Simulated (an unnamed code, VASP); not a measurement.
## Two plane-wave programs on Al2Ru

```
CELL_PARAMETERS angstrom
-1.56042 1.56042 4.22181
1.56042 -1.56042 4.22181
1.56042 1.56042 -4.22181
ATOMIC_POSITIONS crystal
Al 0.65920 0.65920 0.00000
Al 0.34080 0.34080 0.00000
Ru 0.00000 0.00000 0.00000
```

Alike in both runs: task single point; functional PBEsol; k mesh 16 × 16 × 16; occupations gaussian, width 0.1 eV; no spin polarisation.

|  | VASP | unnamed code |
| --- | --- | --- |
| version | VASP 6.6.1 | unnamed code |
| potentials or method | VASP PAW PBE potentials, release 64 (Al, Ru_pv) | scalar-relativistic, plane waves, PAW |
| plane-wave cutoff (eV) | 520 | 420 |
| valence electrons in the cell | 20 | 22 |

The unnamed code gave:

| Item | Value |
| --- | --- |
| gap on the k mesh at the Fermi level (eV) | none |
| pressure (GPa) | -0.4 |
| traceless stress, the component that is largest in VASP (GPa) | -0.48 |
| rms of the force components (eV/Å) | 0.023 |

Q: What did VASP give for the same quantities?

A: gap on the k mesh at the Fermi level (eV): none; pressure (GPa): -0.4; traceless stress, the component that is largest in VASP (GPa): -0.45; rms of the force components (eV/Å): 0.022.

VASP's potentials were made for PBE, not for PBEsol. Atom by atom the forces differ by 0.000 eV/Å (rms over components). A gap of «none» marks a metal or a gap that the smearing closes. The functional is the same, so the differences come from potentials, cutoffs and numerics. VASP's potentials hold 20 valence electrons a cell and the unnamed code's 22, so a difference there can come from the potentials and not from the codes.

Run times:

|  | VASP | unnamed code |
| --- | --- | --- |
| wall time | not given | 5.1 s |
| run on | 1 core | 1 thread |
| processor | Intel Xeon 8259CL | Intel Xeon 6975P-C (Granite Rapids) |
| launch command | `mpirun -np 1 vasp_std > vasp.out` | `dft run input.yaml --threads 1 --pin off --max-ram 2560MiB --backend cpu --events-out ev --progress --plain --runs-dir out` |

Each time is that of a single run on a shared host, so it is rough. A run may also have computed things that aren't shown. The unnamed code was a development build.
